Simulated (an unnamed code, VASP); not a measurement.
Two plane-wave programs on MgF2

```
CELL_PARAMETERS angstrom
4.69311 0.00000 0.00000
0.00000 4.69311 0.00000
0.00000 0.00000 3.09745
ATOMIC_POSITIONS crystal
Mg 0.00000 0.00000 0.00000
Mg 0.50000 0.50000 0.50000
F 0.30500 0.30500 0.00000
F 0.69500 0.69500 0.00000
F 0.80500 0.19500 0.50000
F 0.19500 0.80500 0.50000
```

Alike in both runs: task relaxation of cell and atoms; functional PBE; k mesh 7 × 7 × 11; occupations fermi-dirac, width 0.1 eV; no spin polarisation.

|  | VASP | unnamed code |
| --- | --- | --- |
| version | VASP 6.6.1 | unnamed code |
| potentials or method | VASP PAW PBE potentials, release 64 (Mg, F) | PAW with the unnamed code's default frozen-core files, scalar-relativistic |
| plane-wave cutoff (eV) | 600 | 420 |
| valence electrons in the cell | 32 | 48 |

VASP gave:

```
relaxed volume (Å³/atom)                                                      : 11.25
relaxed length of the cell vector where the two differ most in proportion (Å) : 4.680
```

Question: Which values does the unnamed code return?

Answer: Relaxed volume (Å³/atom): 11.38; relaxed length of the cell vector where the two differ most in proportion (Å): 4.697.

VASP's potentials hold 32 valence electrons a cell and the unnamed code's 48, so a difference there can come from the potentials and not from the codes.

Cost of the runs:

|  | VASP | unnamed code |
| --- | --- | --- |
| wall time | not given | 6 s |
| run on | 1 core | 2 threads |
| processor | AMD EPYC 7R13 (Zen 3) | Intel Xeon 6975P-C (Granite Rapids) |
| launch command | `mpirun -np 1 vasp_std > vasp.out` | `dft run input.yaml --threads 2 --pin off --max-ram 5120MiB --backend cpu --events-out ev --progress --plain --runs-dir out` |

Each run was timed once on a shared host, so it is rough. The unnamed code's time covers its whole relaxation, of 5 steps. The unnamed code was a development build.
